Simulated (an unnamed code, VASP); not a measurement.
# One calculation of ZnCd2SeS2, two programs

```
Zn Cd Se S
1.0
     3.85542    0.00000    0.00000
     0.00000    3.85542    0.00000
     0.00000    0.00000    9.23181
Zn Cd Se S
1 2 1 2
Direct
  0.00000 0.00000 0.50000
  0.50000 0.50000 0.83183
  0.50000 0.50000 0.16817
  0.00000 0.00000 0.00000
  0.00000 0.50000 0.35413
  0.50000 0.00000 0.64587
```

Alike in both runs: functional PBE; k mesh 3 × 3 × 2; occupations gaussian, width 0.15 eV; no spin polarisation.

The unnamed code relaxed the structure, and its values are those at the end. VASP's run is a single point on that final structure, the one shown.

|  | VASP | unnamed code |
| --- | --- | --- |
| version | VASP 6.6.1 | unnamed code |
| potentials or method | VASP PAW PBE potentials, release 64 (Zn, Cd, Se, S) | scalar-relativistic, plane waves, PAW |
| plane-wave cutoff (eV) | 500 | 420 |
| valence electrons in the cell | 54 | 80 |

The unnamed code gave:

| Item | Value |
| --- | --- |
| gap on the k mesh at the Fermi level (eV) | none |
| pressure (GPa) | -0.1 |
| rms of the force components (eV/Å) | 0.006 |

**Question.** What did VASP give for the same quantities?

**Answer.** gap on the k mesh at the Fermi level (eV): none; pressure (GPa): 0.2; rms of the force components (eV/Å): 0.004.

A gap of «none» marks a metal or a gap that the smearing closes. The functional is the same, so the differences come from potentials, cutoffs and numerics. VASP's potentials hold 54 valence electrons a cell and the unnamed code's 80, so a difference there can come from the potentials and not from the codes.

The k mesh is coarse, so the values compare programs but aren't converged.

Time and hardware:

|  | unnamed code | VASP |
| --- | --- | --- |
| wall time | 44 s | not given |
| run on | 1 thread | 1 core |
| processor | Intel Xeon Platinum 8488C (Sapphire Rapids) | AMD EPYC 7R13 |
| launch command | `dft run input.yaml --threads 1 --pin off --max-ram 2560MiB --backend cpu --events-out ev --progress --plain --runs-dir out` | `mpirun -np 1 vasp_std > vasp.out` |

Each run was timed once on a shared host, so it is rough. The unnamed code's time covers its whole relaxation, of 14 steps. The unnamed code was a development build.
